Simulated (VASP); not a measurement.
# Li2S (Fm-3m) in VASP: a series of runs

Runs on Li2S. Level: PBEsol. Tasks: vibrations by perturbation theory.

Everything below comes from runs of VASP 6.6.1. Logs are shortened: lines on timing, memory, paths and dates and some standing lists are left out, and cuts for length are marked.

### 1 The cell of the first run

The structure is cubic, space group Fm-3m (No. 225). Conventional cell: a = 5.239 Å, b = 5.239 Å, c = 5.239 Å, α = 90.00°, β = 90.00°, γ = 90.00°. Li (site symmetry -43m) has 4 S at 2.27 Å and 6 Li at 2.62 Å within 3.0 Å. S (site symmetry m-3m) has 8 Li at 2.27 Å within 3.0 Å.

### 2 Vibrations by perturbation theory, PBEsol

INCAR reads:

```
PREC = Accurate
ENCUT = 750
EDIFF = 1E-8
ISMEAR = 0
SIGMA = 0.01
LREAL = False
LASPH = True
NELM = 120
ALGO = Normal
ISIF = 2
LWAVE = False
LCHARG = False
GGA = PS
IBRION = 8
NSW = 1
GGA_COMPAT = False
```

KPOINTS reads:

```
Automatic mesh
0
Gamma
  8 8 8
```

POSCAR reads:

```
Li2S
1.0
    2.6196713964      2.6196713964      0.0000000000
   -2.6196713964      2.6196713964      0.0000000000
    0.0000000000      2.6196713964      2.6196713964
Li S
2 1
Direct
    0.2500000000      0.7500000000      0.5000000000
    0.7500000000      0.2500000000      0.5000000000
    0.0000000000      0.0000000000      0.0000000000
```

Potentials or basis: VASP PAW PBE potentials, release 64 (Li_sv, S).

Command:

```console
$ cat potpaw_PBE.64/Li_sv/POTCAR potpaw_PBE.64/S/POTCAR > POTCAR
$ mpirun -np 1 vasp_std > vasp.out
```

OUTCAR:

```text
PREC = Accurate
   ENCUT = 750
   EDIFF = 1E-8
   ISMEAR = 0
   LREAL = False
   LASPH = True
   NELM = 120
   ISIF = 2
   GGA = PS
   IBRION = 8
   NSW = 1

 ion  position               nearest neighbor table
   1  0.250  0.750  0.500-   3 2.27   3 2.27   3 2.27   3 2.27
   2  0.750  0.250  0.500-   3 2.27   3 2.27   3 2.27   3 2.27
   3  0.000  0.000  0.000-   1 2.27   2 2.27   1 2.27   2 2.27   2 2.27   1 2.27   2 2.27   1 2.27

  LATTYP: Found a face centered cubic cell.
 ALAT       =     5.2393427928

  Lattice vectors:

 A1 = (   0.0000000000,   2.6196713964,   2.6196713964)
 A2 = (   2.6196713964,   0.0000000000,   2.6196713964)
 A3 = (   2.6196713964,   2.6196713964,   0.0000000000)

Analysis of symmetry for initial positions (statically):
=====================================================================
 Subroutine PRICEL returns:
 Original cell was already a primitive cell.

 Routine SETGRP: Setting up the symmetry group for a
 face centered cubic supercell.

 Subroutine GETGRP returns: Found 48 space group operations
 (whereof 48 operations were pure point group operations)
 out of a pool of 48 trial point group operations.

The static configuration has the point symmetry O_h .

Analysis of symmetry for dynamics (positions and initial velocities):
=====================================================================
 Subroutine PRICEL returns:
 Original cell was already a primitive cell.

 Routine SETGRP: Setting up the symmetry group for a
 face centered cubic supercell.

 Subroutine GETGRP returns: Found 48 space group operations
 (whereof 48 operations were pure point group operations)
 out of a pool of 48 trial point group operations.

The dynamic configuration has the point symmetry O_h .

 Subroutine INISYM returns: Found 48 space group operations
 (whereof 48 operations are pure point group operations),
 and found     1 'primitive' translations

----------------------------------------------------------------------------------------

                                     Primitive cell

  volume of cell :      35.9559

  direct lattice vectors                    reciprocal lattice vectors
     2.619671396  2.619671396  0.000000000     0.190863633  0.190863633 -0.190863633
    -2.619671396  2.619671396  0.000000000    -0.190863633  0.190863633 -0.190863633
     0.000000000  2.619671396  2.619671396     0.000000000  0.000000000  0.381727266

  length of vectors
     3.704774818  3.704774818  3.704774818     0.330585510  0.330585510  0.381727266

  position of ions in fractional coordinates (direct lattice)
     0.250000000  0.750000000  0.500000000
     0.750000000  0.250000000  0.500000000
     0.000000000  0.000000000  0.000000000

  ion indices of the primitive-cell ions
   primitive index   ion index
                 1           1
                 2           2
                 3           3

----------------------------------------------------------------------------------------

 KPOINTS: Automatic mesh

Automatic generation of k-mesh.
 Grid dimensions read from file:
 generate k-points for:    8    8    8

 Generating k-lattice:

  Cartesian coordinates                     Fractional coordinates (reciprocal lattice)
     0.023857954  0.023857954 -0.023857954     0.125000000  0.000000000  0.000000000
[... 97 lines left out ...]

--------------------------------------- Ionic step        1  -------------------------------------------

 number of electron      11.9999997 magnetization

 Free energy of the ion-electron system (eV)
  ---------------------------------------------------
  ext. energy  EPLUGINS =         0.00000000
  ---------------------------------------------------
  free energy    TOTEN  =       -12.00708412 eV

  energy without entropy =      -12.00708412  energy(sigma->0) =      -12.00708412

 E-fermi :   3.3409     XC(G=0):  -9.6339

 val. band max:        3.2157332986   @ k =   0.0000   0.0000   0.0000
 cond. band min:       6.1502401063   @ k =   0.5000   0.5000   0.0000
 fundamental gap:      2.9345068077
 Fermi energy:         3.3408938570

 k-point     1 :       0.0000    0.0000    0.0000
  band No.  band energies     occupation
      1     -39.9842      2.00000
      2     -39.8656      2.00000
      3      -8.5830      2.00000
      4       3.2157      2.00000
      5       3.2157      2.00000
      6       3.2157      2.00000
      7       8.7319      0.00000
      8       9.3537      0.00000
      9       9.3537      0.00000
     10       9.3537      0.00000
[... 287 lines left out ...]
 k-point    24 :       0.5000    0.2500    0.1250
  band No.  band energies     occupation
      1     -39.9210      2.00000
      2     -39.9208      2.00000
      3      -7.8215      2.00000
      4      -0.2872      2.00000
      5       1.5256      2.00000
      6       1.8953      2.00000
      7       9.1749      0.00000
      8      10.4644      0.00000
      9      12.5129      0.00000
     10      13.1726      0.00000

 [... further k-points ...]

------------------------ aborting loop because EDIFF is reached ----------------------------------------

  FORCE on cell =-STRESS in cart. coord.  units (eV):
  Direction    XX          YY          ZZ          XY          YZ          ZX
  --------------------------------------------------------------------------------------
  -------------------------------------------------------------------------------------
  Total        3.4009366      3.4009366      3.4009366      0.0000000     -0.0000000      0.0000000
  in kB      151.5439737    151.5439737    151.5439737      0.0000000     -0.0000000      0.0000000
  external PRESSURE =     151.5439737 kB  Pullay stress =       0.0000000 kB

 VOLUME and BASIS-vectors are now :
 -----------------------------------------------------------------------------
  energy-cutoff  :      750.00
  volume of cell :       35.96
      direct lattice vectors                 reciprocal lattice vectors
     2.619671396  2.619671396  0.000000000     0.190863633  0.190863633 -0.190863633
    -2.619671396  2.619671396  0.000000000    -0.190863633  0.190863633 -0.190863633
     0.000000000  2.619671396  2.619671396     0.000000000  0.000000000  0.381727266

 POSITION                                       TOTAL-FORCE (eV/Angst)
 -----------------------------------------------------------------------------------
     -1.30984      3.92951      1.30984         0.000000      0.000000     -0.000000
      1.30984      3.92951      1.30984        -0.000000     -0.000000      0.000000
      0.00000      0.00000      0.00000        -0.000000      0.000000      0.000000
 -----------------------------------------------------------------------------------
    total drift:                                0.000000      0.000000      0.000000

  FREE ENERGIE OF THE ION-ELECTRON SYSTEM (eV)
  ---------------------------------------------------
  free  energy   TOTEN  =       -12.0070841199 eV

  energy  without entropy=      -12.0070841199  energy(sigma->0) =      -12.00708412

[... ionic steps 2 to 9 ...]

--------------------------------------- Ionic step       10  -------------------------------------------

 Free energy of the ion-electron system (eV)
  ---------------------------------------------------
  ---------------------------------------------------
  free energy    TOTEN  =        -0.10833307 eV

  energy without entropy =       -0.10833307

------------------------ aborting loop because EDIFF is reached ----------------------------------------

 INTERNAL STRAIN TENSOR  FOR ION    3  DIRECTION 1   (eV/Angst):
 -----------------------------------------------------------------------------
     0.00795 -0.00000  0.00000
     0.00000 -0.01136  0.00000
     0.00000  0.00000 -0.01136

 INTERNAL STRAIN TENSOR FOR ION    3 for displacements in x,y,z  (eV/Angst):
          X           Y           Z          XY          YZ          ZX
  --------------------------------------------------------------------------------
  x     0.00000     0.00000     0.00000     0.00000     0.00000     0.00000
  y     0.00000     0.00000     0.00000     0.00000     0.00000     0.00000
  z     0.00000     0.00000     0.00000     0.00000     0.00000     0.00000

 SECOND DERIVATIVES (NOT SYMMETRIZED)
 ------------------------------------
               1X          1Y          1Z          2X          2Y          2Z          3X          3Y          3Z
  1X    -5.505067    0.000000   -0.000000    1.426572   -0.000000    0.000000    4.078495    0.000000   -0.000000
  1Y    -0.000000   -5.505067    0.000000    0.000000    1.426572   -0.000000   -0.000000    4.078495    0.000000
  1Z     0.000000    0.000000   -5.505067   -0.000000   -0.000000    1.426572   -0.000000   -0.000000    4.078495
  2X     1.426572   -0.000000    0.000000   -5.505067    0.000000   -0.000000    4.078495    0.000000   -0.000000
  2Y     0.000000    1.426572   -0.000000   -0.000000   -5.505067    0.000000   -0.000000    4.078495    0.000000
  2Z    -0.000000   -0.000000    1.426572    0.000000    0.000000   -5.505067   -0.000000   -0.000000    4.078495
  3X     4.237496    0.000000    0.000000    4.237496    0.000000    0.000000   -8.474991    0.000000    0.000000
  3Y     0.000000    4.237496    0.000000    0.000000    4.237496    0.000000    0.000000   -8.474991    0.000000
  3Z     0.000000    0.000000    4.237496    0.000000    0.000000    4.237496    0.000000    0.000000   -8.474991

 Eigenvectors and eigenvalues of the dynamical matrix
 ----------------------------------------------------

   1 f  =   15.545679 THz    97.676381 2PiTHz  518.548030 cm-1    64.291733 meV
             X         Y         Z           dx          dy          dz
     -1.309836  3.929507  1.309836     0.097163    0.326070   -0.619869
      1.309836  3.929507  1.309836    -0.097163   -0.326070    0.619869
      0.000000  0.000000  0.000000    -0.000000   -0.000000    0.000000
[... 43 lines left out ...]
   9 f/i=    0.127445 THz     0.800764 2PiTHz    4.251124 cm-1     0.527072 meV
             X         Y         Z           dx          dy          dz
     -1.309836  3.929507  1.309836    -0.071494   -0.260888   -0.288141
      1.309836  3.929507  1.309836    -0.071494   -0.260888   -0.288141
      0.000000  0.000000  0.000000    -0.150002   -0.547373   -0.604552

--------------------------------------------------------------------------------------------------------

 ELASTIC MODULI CONTR FROM IONIC RELAXATION (kBar)
 Direction    XX          YY          ZZ          XY          YZ          ZX
 --------------------------------------------------------------------------------
 XX          -0.0000     -0.0000     -0.0000      0.0000      0.0000      0.0000
 YY          -0.0000     -0.0000     -0.0000      0.0000      0.0000      0.0000
 ZZ          -0.0000     -0.0000     -0.0000      0.0000      0.0000      0.0000
 XY           0.0000      0.0000      0.0000   -329.5304      0.0000      0.0000
 YZ           0.0000      0.0000      0.0000      0.0000   -329.5304     -0.0000
 ZX           0.0000      0.0000      0.0000      0.0000     -0.0000   -329.5304
 --------------------------------------------------------------------------------
```

Wall time 3.1 min (1 thread of AMD EPYC 9R45 (Zen 5), shared host); peak memory 0.29 GiB.

What came out:

* Highest phonon frequency at Γ, LO-TO splitting left out: 519 cm⁻¹

Phonon frequencies in cm⁻¹ (negative: imaginary):
| q point | frequencies |
| --- | --- |
| (0.000, 0.000, 0.000) | -4 -4 -4 480 480 480 519 519 519 |

Caveat: the cell stands under pressure or tension, which shifts response properties; the PAW data sets were made with another functional, which shifts forces and pressure a little.

### 3 Vibrations by perturbation theory, PBEsol

This run uses another cell than the first one, of 12.70 Å³/atom.

INCAR reads:

```
SYSTEM = Li2S
PREC = Accurate
ENCUT = 750
EDIFF = 1E-8
ISMEAR = 0
SIGMA = 0.01
LREAL = .FALSE.
LASPH = .TRUE.
NELM = 120
ALGO = Normal
ISIF = 2
LWAVE = .FALSE.
LCHARG = .TRUE.
GGA = PS
NBANDS = 13
IBRION = 8
NSW = 1
GGA_COMPAT = .FALSE.
```

KPOINTS reads:

```
regular mesh
0
G
  8 8 8
  0 0 0
```

POSCAR reads:

```
Li2S
1.0
    2.6710725593      2.6710725593      0.0000000000
   -2.6710725593      2.6710725593      0.0000000000
    0.0000000000      2.6710725593      2.6710725593
Li S
2 1
Direct
    0.2500000000      0.7500000000      0.5000000000
    0.7500000000      0.2500000000      0.5000000000
    0.0000000000      0.0000000000      0.0000000000
```

Potentials or basis: VASP PAW PBE potentials, release 64 (Li_sv, S).

Command:

```console
$ cat potpaw_PBE.64/Li_sv/POTCAR potpaw_PBE.64/S/POTCAR > POTCAR
$ mpirun -np 1 vasp_std > vasp.out
```

OUTCAR:

```text
SYSTEM = Li2S
   PREC = Accurate
   ENCUT = 750
   EDIFF = 1E-8
   ISMEAR = 0
   LREAL = .FALSE.
   LASPH = .TRUE.
   NELM = 120
   ISIF = 2
   GGA = PS
   IBRION = 8
   NSW = 1

 ion  position               nearest neighbor table
   1  0.250  0.750  0.500-   3 2.31   3 2.31   3 2.31   3 2.31
   2  0.750  0.250  0.500-   3 2.31   3 2.31   3 2.31   3 2.31
   3  0.000  0.000  0.000-   2 2.31   1 2.31   1 2.31   2 2.31   1 2.31   2 2.31   2 2.31   1 2.31

  LATTYP: Found a face centered cubic cell.
 ALAT       =     5.3421451186

  Lattice vectors:

 A1 = (   0.0000000000,   2.6710725593,   2.6710725593)
 A2 = (   2.6710725593,   0.0000000000,   2.6710725593)
[... 627 lines left out ...]
          X           Y           Z          XY          YZ          ZX
  --------------------------------------------------------------------------------
  x     0.00000     0.00000     0.00000     0.00000     0.00000     0.00000
  y     0.00000     0.00000     0.00000     0.00000     0.00000     0.00000
  z     0.00000     0.00000     0.00000     0.00000     0.00000     0.00000

 SECOND DERIVATIVES (NOT SYMMETRIZED)
 ------------------------------------
               1X          1Y          1Z          2X          2Y          2Z          3X          3Y          3Z
  1X    -4.708260    0.000000    0.000000    1.233651    0.000000    0.000000    3.474609   -0.000000    0.000000
  1Y     0.000000   -4.708260    0.000000    0.000000    1.233651    0.000000    0.000000    3.474609   -0.000000
  1Z     0.000000    0.000000   -4.708260    0.000000    0.000000    1.233651    0.000000    0.000000    3.474609
  2X     1.233651    0.000000    0.000000   -4.708260    0.000000    0.000000    3.474609   -0.000000    0.000000
  2Y     0.000000    1.233651    0.000000    0.000000   -4.708260    0.000000    0.000000    3.474609   -0.000000
  2Z     0.000000    0.000000    1.233651    0.000000    0.000000   -4.708260    0.000000    0.000000    3.474609
  3X     3.564429   -0.000000    0.000000    3.564429   -0.000000    0.000000   -7.128858    0.000000    0.000000
  3Y     0.000000    3.564429   -0.000000    0.000000    3.564429   -0.000000    0.000000   -7.128858    0.000000
  3Z     0.000000   -0.000000    3.564429   -0.000000   -0.000000    3.564429    0.000000    0.000000   -7.128858

 Eigenvectors and eigenvalues of the dynamical matrix
 ----------------------------------------------------

   1 f  =   14.393114 THz    90.434604 2PiTHz  480.102614 cm-1    59.525111 meV
             X         Y         Z           dx          dy          dz
     -1.335536  4.006609  1.335536    -0.013181   -0.706984    0.000000
      1.335536  4.006609  1.335536     0.013181    0.706984   -0.000000
      0.000000  0.000000  0.000000     0.000000   -0.000000    0.000000
[... 43 lines left out ...]
   9 f/i=    0.078156 THz     0.491071 2PiTHz    2.607016 cm-1     0.323229 meV
             X         Y         Z           dx          dy          dz
     -1.335536  4.006609  1.335536     0.390233   -0.050449   -0.001202
      1.335536  4.006609  1.335536     0.390233   -0.050449   -0.001202
      0.000000  0.000000  0.000000     0.824008   -0.106527   -0.002538

--------------------------------------------------------------------------------------------------------

 ELASTIC MODULI CONTR FROM IONIC RELAXATION (kBar)
 Direction    XX          YY          ZZ          XY          YZ          ZX
 --------------------------------------------------------------------------------
 XX          -0.0000      0.0000      0.0000     -0.0000      0.0000     -0.0000
 YY           0.0000     -0.0000     -0.0000      0.0000     -0.0000      0.0000
 ZZ           0.0000     -0.0000     -0.0000      0.0000     -0.0000      0.0000
 XY          -0.0000      0.0000      0.0000   -212.7333      0.0000     -0.0000
 YZ           0.0000     -0.0000     -0.0000      0.0000   -212.7333      0.0000
 ZX          -0.0000      0.0000      0.0000     -0.0000      0.0000   -212.7333
 --------------------------------------------------------------------------------
```

stdout:

```text
POSCAR found type information on POSCAR LiS
 POSCAR found :  2 types and       3 ions
 scaLAPACK will be used
 -----------------------------------------------------------------------------
|                                                                             |
|                                                                             |
|     You enforced a specific xc type in the INCAR file but a different       |
|     I HOPE YOU KNOW WHAT YOU ARE DOING!                                     |
|                                                                             |
 -----------------------------------------------------------------------------

 LDA part: xc-table for (Slater+PW92), standard interpolation
 POSCAR, INCAR and KPOINTS ok, starting setup
 FFT: planning ... GRIDC
 FFT: planning ... GRID_SOFT
 FFT: planning ... GRID
 WAVECAR not read
 entering main loop
 Linear response reoptimize wavefunctions to high precision
 Linear response DOF=           2
 Linear response progress:
 first order change of Fermi-energy  -0.75755E-04
 force on displaced ion       1 direction 1 :  -4.708  -0.000  -0.000
 Linear response progress:
 first order change of Fermi-energy   0.10066E-03
 force on displaced ion       3 direction 1 :  -7.129  -0.000  -0.000
 Linear response finished
```

Run time: 4.3 min. Hardware: 1 thread of AMD EPYC 9R45 (Zen 5), shared host; peak memory 0.32 GiB.

Results:

* Highest phonon frequency at Γ, LO-TO splitting left out: 480 cm⁻¹

Phonon frequencies in cm⁻¹ (negative: imaginary):
| q point | frequencies |
| --- | --- |
| (0.000, 0.000, 0.000) | -3 -3 -3 442 442 442 480 480 480 |

Caveat: the cell stands under pressure or tension, which shifts response properties; the PAW data sets were made with another functional, which shifts forces and pressure a little.

(Part 1 of 2 ends here.)
